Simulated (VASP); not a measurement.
# ZrB2 (P6/mmm) in VASP: single point with LDA

Aim: the single point of ZrB2 with LDA.

Program: VASP 6.6.1. These are calculated values, not measurements. Logs are shortened: lines on timing, memory, paths and dates and some standing lists are left out, and cuts for length are marked.

## (1) The cell of the first run

Symmetry: P6/mmm, No. 191, hexagonal system. The conventional cell has a = 3.170 Å, b = 3.170 Å, c = 3.533 Å, α = 90.00°, β = 90.00°, γ = 120.00°. Zr (site symmetry 6/mmm) has 12 B at 2.54 Å and 6 Zr at 3.17 Å within 3.4 Å. B (site symmetry -6m2) has 3 B at 1.83 Å within 2.4 Å.

## (2) Single point, LDA

File INCAR:

```
SYSTEM = ZrB2
PREC = Accurate ; ENCUT = 500
EDIFF = 1E-6 ; ISMEAR = 0
SIGMA = 0.1 ; LREAL = .False.
LASPH = .True. ; NELM = 120
ALGO = Normal ; ISIF = 2
LWAVE = .False. ; LCHARG = .True.
GGA = CA ; LELF = .True.
LVHAR = .True. ; NBANDS = 16
GGA_COMPAT = .False.
```

File KPOINTS:

```
regular mesh
0
Gamma
  8 8 6
  0 0 0
```

File POSCAR:

```
ZrB2
1.0
    3.1700000000      0.0000000000      0.0000000000
   -1.5850000000      2.7453005300      0.0000000000
    0.0000000000      0.0000000000      3.5330000000
Zr B
1 2
Direct
    0.0000000000      0.0000000000      0.0000000000
    0.3333333333      0.6666666667      0.5000000000
    0.6666666667      0.3333333333      0.5000000000
```

Potentials or basis: VASP PAW LDA potentials, release 64 (Zr_sv, B).

Command:

```sh
$ cat potpaw_LDA.64/Zr_sv/POTCAR potpaw_LDA.64/B/POTCAR > POTCAR
$ mpirun -np 1 vasp_std > vasp.out
```

OUTCAR:

```text
SYSTEM = ZrB2
   PREC = Accurate
   ENCUT = 500
   EDIFF = 1E-6
   ISMEAR = 0
   LREAL = .False.
   LASPH = .True.
   NELM = 120
   ISIF = 2
   GGA = CA

 ion  position               nearest neighbor table
   1  0.000  0.000  0.000-   2 2.54   3 2.54   2 2.54   3 2.54   3 2.54   3 2.54   2 2.54   2 2.54
                             3 2.54   3 2.54   2 2.54   2 2.54
   2  0.333  0.667  0.500-   3 1.83   3 1.83   3 1.83   1 2.54   1 2.54   1 2.54   1 2.54   1 2.54
                             1 2.54
   3  0.667  0.333  0.500-   2 1.83   2 1.83   2 1.83   1 2.54   1 2.54   1 2.54   1 2.54   1 2.54
                             1 2.54

  LATTYP: Found a hexagonal cell.
 ALAT       =     3.1700000000
 C/A-ratio  =     1.1145110410

  Lattice vectors:

 A1 = (   3.1700000000,   0.0000000000,   0.0000000000)
 A2 = (  -1.5850000000,   2.7453005300,   0.0000000000)
 A3 = (   0.0000000000,   0.0000000000,   3.5330000000)

Analysis of symmetry for initial positions (statically):
=====================================================================
 Subroutine PRICEL returns:
 Original cell was already a primitive cell.

 Routine SETGRP: Setting up the symmetry group for a
 hexagonal supercell.

 Subroutine GETGRP returns: Found 24 space group operations
 (whereof 24 operations were pure point group operations)
 out of a pool of 24 trial point group operations.

The static configuration has the point symmetry D_6h.

Analysis of symmetry for dynamics (positions and initial velocities):
=====================================================================
 Subroutine PRICEL returns:
 Original cell was already a primitive cell.

 Routine SETGRP: Setting up the symmetry group for a
 hexagonal supercell.

 Subroutine GETGRP returns: Found 24 space group operations
 (whereof 24 operations were pure point group operations)
 out of a pool of 24 trial point group operations.

The dynamic configuration has the point symmetry D_6h.

 Subroutine INISYM returns: Found 24 space group operations
 (whereof 24 operations are pure point group operations),
 and found     1 'primitive' translations

----------------------------------------------------------------------------------------

                                     Primitive cell

  volume of cell :      30.7463

  direct lattice vectors                    reciprocal lattice vectors
     3.170000000  0.000000000  0.000000000     0.315457413  0.182129422  0.000000000
    -1.585000000  2.745300530  0.000000000     0.000000000  0.364258845  0.000000000
     0.000000000  0.000000000  3.533000000     0.000000000  0.000000000  0.283045570

  length of vectors
     3.170000000  3.170000000  3.533000000     0.364258845  0.364258845  0.283045570

  position of ions in fractional coordinates (direct lattice)
     0.000000000  0.000000000  0.000000000
     0.333333333  0.666666667  0.500000000
     0.666666667  0.333333333  0.500000000

  ion indices of the primitive-cell ions
   primitive index   ion index
                 1           1
                 2           2
                 3           3

----------------------------------------------------------------------------------------

 KPOINTS: regular mesh

Automatic generation of k-mesh.
 Grid dimensions read from file:
 generate k-points for:    8    8    6

 Generating k-lattice:

  Cartesian coordinates                     Fractional coordinates (reciprocal lattice)
     0.039432177  0.022766178  0.000000000     0.125000000  0.000000000  0.000000000
     0.000000000  0.045532356  0.000000000     0.000000000  0.125000000  0.000000000
     0.000000000  0.000000000  0.047174262     0.000000000  0.000000000  0.166666667

  Length of vectors
     0.045532356  0.045532356  0.047174262

  Shift w.r.t. Gamma in fractional coordinates (k-lattice)
     0.000000000  0.000000000  0.000000000

 Subroutine IBZKPT returns following result:
 ===========================================

 Found     40 irreducible k-points:

 Following reciprocal coordinates:
            Coordinates               Weight
  0.000000  0.000000  0.000000      1.000000
  0.125000  0.000000  0.000000      6.000000
  0.250000  0.000000  0.000000      6.000000
  0.375000  0.000000  0.000000      6.000000
  0.500000  0.000000  0.000000      3.000000
  0.125000  0.125000  0.000000      6.000000
[... 16 lines left out ...]
  0.250000  0.000000  0.333333     12.000000
  0.375000  0.000000  0.333333     12.000000
 [... further k-points ...]
   k-points           NKPTS =     40   k-points in BZ     NKDIM =     40   number of bands    NBANDS=     16
   number of dos      NEDOS =    301   number of ions     NIONS =      3
   total plane-waves  NPLWV =  16128
   dimension x,y,z NGX =    24 NGY =   24 NGZ =   28
   dimension x,y,z NGXF=    48 NGYF=   48 NGZF=   56
   ions per type =               1   2
   NGX,Y,Z   is equivalent  to a cutoff of  12.59, 12.59, 13.18 a.u.
   NGXF,Y,Z  is equivalent  to a cutoff of  25.17, 25.17, 26.35 a.u.
 SYSTEM =  ZrB2
   PREC   = accura    normal or accurate (medium, high low for compatibility)
   ISTART =      0    job   : 0-new  1-cont  2-samecut
   ICHARG =      2    charge: 1-file 2-atom 10-const
   ISPIN  =      1    spin polarized calculation?
   LNONCOLLINEAR =      F non collinear calculations
   LSORBIT =      F    spin-orbit coupling
   LASPH  =      T    aspherical Exc in radial PAW
   ENCUT  =  500.0 eV  36.75 Ry    6.06 a.u.   5.78  5.78  6.44*2*pi/ulx,y,z
   NELM   =    120;   NELMIN=  2; NELMDL= -5     # of ELM steps
   EDIFF  = 0.1E-05   stopping-criterion for ELM
   LREAL  =      F    real-space projection
   EDIFFG = 0.1E-04   stopping-criterion for IOM
   NSW    =      0    number of steps for IOM
   IBRION =     -1    ionic relax: 0-MD 1-quasi-New 2-CG
   NFREE  =      0    steps in history (QN), initial steepest desc. (CG)
   ISIF   =      2    stress and relaxation
   ISYM   =      2    0-nonsym 1-usesym 2-fastsym
   POTIM  = 0.5000    time-step for ionic-motion
   TEBEG  =    0.0;   TEEND  =   0.0 temperature during run
   PSTRESS=    0.0 pullay stress
   NELECT =      18.0000    total number of electrons
   NUPDOWN=      -1.0000    fix difference up-down
   EMIN   =  10.00;   EMAX   =-10.00  energy-range for DOS
   EFERMI =   0.00;   METHOD = LEGACY
   ISMEAR =     0;   SIGMA  =   0.10  broadening in eV -4-tet -1-fermi 0-gaus
   EFERMI_NEDOS =   21; number of points for ismear=-14 and -15
   IALGO  =     38    algorithm
   IMIX   =      4    mixing-type and parameters
     AMIX     =   0.40;   BMIX     =  1.00
     AMIX_MAG =   1.60;   BMIX_MAG =  1.00
  volume/ion in A,a.u.               =      10.25        69.16
  Fermi-wavevector in a.u.,A,eV,Ry     =   1.369519  2.588016 25.518847  1.875582
  Thomas-Fermi vector in A             =   2.495387
   LORBIT       =      0    0 simple, 1 ext, 2 COOP (PROOUT), +10 PAW based schemes
   GGA     = CA    functional components
   LHFCALC =     F    Hartree Fock is set to
   AEXX    =    0.0000 exact exchange contribution
   IVDW    =     0    specifies the selected vdW correction
   LEPSILON=     F    determine dielectric tensor
   LRPA    =     F    only Hartree local field effects (RPA)
 non-spin polarized calculation
 Gauss-broadening in eV      SIGMA  =   0.10
  energy-cutoff  :      500.00
  volume of cell :       30.75
 maximum number of plane-waves:       792
 NGX is ok and might be reduce to    24
   NGX = 11   NGY = 11   NGZ = 13

 number of electron      18.0000000 magnetization

 Free energy of the ion-electron system (eV)
  ---------------------------------------------------
  ext. energy  EPLUGINS =         0.00000000
  ---------------------------------------------------
  free energy    TOTEN  =       -27.45424931 eV

  energy without entropy =      -27.45262312  energy(sigma->0) =      -27.45343622

 E-fermi :  10.6115     XC(G=0): -12.5866

 val. band max:       10.2770204483   @ k =   0.1250   0.0000   0.3333
 cond. band min:      10.6666643855   @ k =   0.3750   0.1250   0.0000
 fundamental gap:      0.3896439372
 Fermi energy:        10.6115318747

 k-point     1 :       0.0000    0.0000    0.0000
  band No.  band energies     occupation
      1     -37.8821      2.00000
      2     -16.2287      2.00000
      3     -15.6592      2.00000
      4     -15.6592      2.00000
      5      -2.1022      2.00000
      6       7.8360      2.00000
[... 8 lines left out ...]
     15      15.6127      0.00000
     16      15.6127      0.00000

 k-point     2 :       0.1250    0.0000    0.0000
  band No.  band energies     occupation
      1     -37.8648      2.00000
      2     -16.2032      2.00000
      3     -15.8083      2.00000
      4     -15.6917      2.00000
      5      -1.7942      2.00000
      6       7.0161      2.00000
[... 8 lines left out ...]
     15      16.6709      0.00000
     16      17.2307      0.00000

 k-point     3 :       0.2500    0.0000    0.0000
  band No.  band energies     occupation
      1     -37.8228      2.00000
      2     -16.1533      2.00000
      3     -16.1410      2.00000
      4     -15.7692      2.00000
      5      -0.9432      2.00000
      6       5.3615      2.00000
[... 8 lines left out ...]
     15      17.5610      0.00000
     16      19.2732      0.00000

 k-point     4 :       0.3750    0.0000    0.0000
  band No.  band energies     occupation
      1     -37.7803      2.00000
      2     -16.4801      2.00000
      3     -16.0780      2.00000
      4     -15.8453      2.00000
      5       0.3027      2.00000
      6       3.5906      2.00000
[... 8 lines left out ...]
     15      19.3096      0.00000
     16      19.8919      0.00000
[... 324 lines left out ...]
 k-point    22 :       0.1250    0.0000    0.3333
  band No.  band energies     occupation
      1     -37.8500      2.00000
      2     -16.4746      2.00000
      3     -15.7833      2.00000
      4     -15.6707      2.00000
      5      -0.5500      2.00000
      6       4.7815      2.00000
[... 8 lines left out ...]
     15      18.1585      0.00000
     16      19.7397      0.00000

 k-point    23 :       0.2500    0.0000    0.3333
  band No.  band energies     occupation
      1     -37.8084      2.00000
      2     -16.3948      2.00000
      3     -16.1169      2.00000
      4     -15.7448      2.00000
      5      -0.0945      2.00000
      6       5.0462      2.00000
[... 8 lines left out ...]
     15      18.7261      0.00000
     16      20.4935      0.00000

 k-point    24 :       0.3750    0.0000    0.3333
  band No.  band energies     occupation
      1     -37.7664      2.00000
      2     -16.4364      2.00000
      3     -16.3112      2.00000
      4     -15.8176      2.00000
      5       0.5307      2.00000
      6       3.6913      2.00000
[... 8 lines left out ...]
     15      19.0589      0.00000
     16      21.9036      0.00000

 [... further k-points ...]
[... 5 lines left out ...]
  --------------------------------------------------------------------------------------
  -------------------------------------------------------------------------------------
  Total       -1.6262393     -1.6262393     -1.5453432      0.0000000     -0.0000000      0.0000000
  in kB      -84.7426886    -84.7426886    -80.5272275      0.0000000     -0.0000000      0.0000000
  external PRESSURE =     -83.3375349 kB  Pullay stress =       0.0000000 kB

 VOLUME and BASIS-vectors are now :
 -----------------------------------------------------------------------------
  energy-cutoff  :      500.00
  volume of cell :       30.75
      direct lattice vectors                 reciprocal lattice vectors
     3.170000000  0.000000000  0.000000000     0.315457413  0.182129422  0.000000000
    -1.585000000  2.745300530  0.000000000     0.000000000  0.364258845  0.000000000
     0.000000000  0.000000000  3.533000000     0.000000000  0.000000000  0.283045570

 POSITION                                       TOTAL-FORCE (eV/Angst)
 -----------------------------------------------------------------------------------
      0.00000      0.00000      0.00000         0.000000      0.000000      0.000000
     -0.00000      1.83020      1.76650         0.000000      0.000000      0.000000
      1.58500      0.91510      1.76650        -0.000000      0.000000      0.000000
 -----------------------------------------------------------------------------------
    total drift:                               -0.000000      0.000000      0.000000

  FREE ENERGIE OF THE ION-ELECTRON SYSTEM (eV)
  ---------------------------------------------------
  free  energy   TOTEN  =       -27.4542493141 eV

  energy  without entropy=      -27.4526231184  energy(sigma->0) =      -27.45343622
```

Wall time 9.1 s (1 thread of AMD EPYC 9R45 (Zen 5), shared host); peak memory 0.11 GiB.

Results:

* Free energy: -27.4542 eV
* Pressure: -8.3 GPa
* Band gap on the k mesh: zero (band 9 reaches 11.21 eV, above the bottom of band 10 at 10.67 eV)

Levels at points of the mesh, in eV from the Fermi level:
| k point | band 7 | band 8 | band 9 | band 10 | band 11 | band 12 |
| --- | --- | --- | --- | --- | --- | --- |
| (0.00, 0.00, 0.00) | -2.78 | -2.74 | -2.45 | 3.22 | 3.22 | 3.99 |
| (0.50, 0.00, 0.00) | -4.04 | -3.18 | -2.83 | 2.10 | 2.13 | 4.76 |
| (0.00, 0.00, 0.50) | -1.11 | -1.11 | 0.16 | 0.16 | 0.61 | 0.61 |
| (0.50, 0.00, 0.50) | -4.75 | -4.27 | -2.09 | 3.55 | 4.03 | 5.14 |
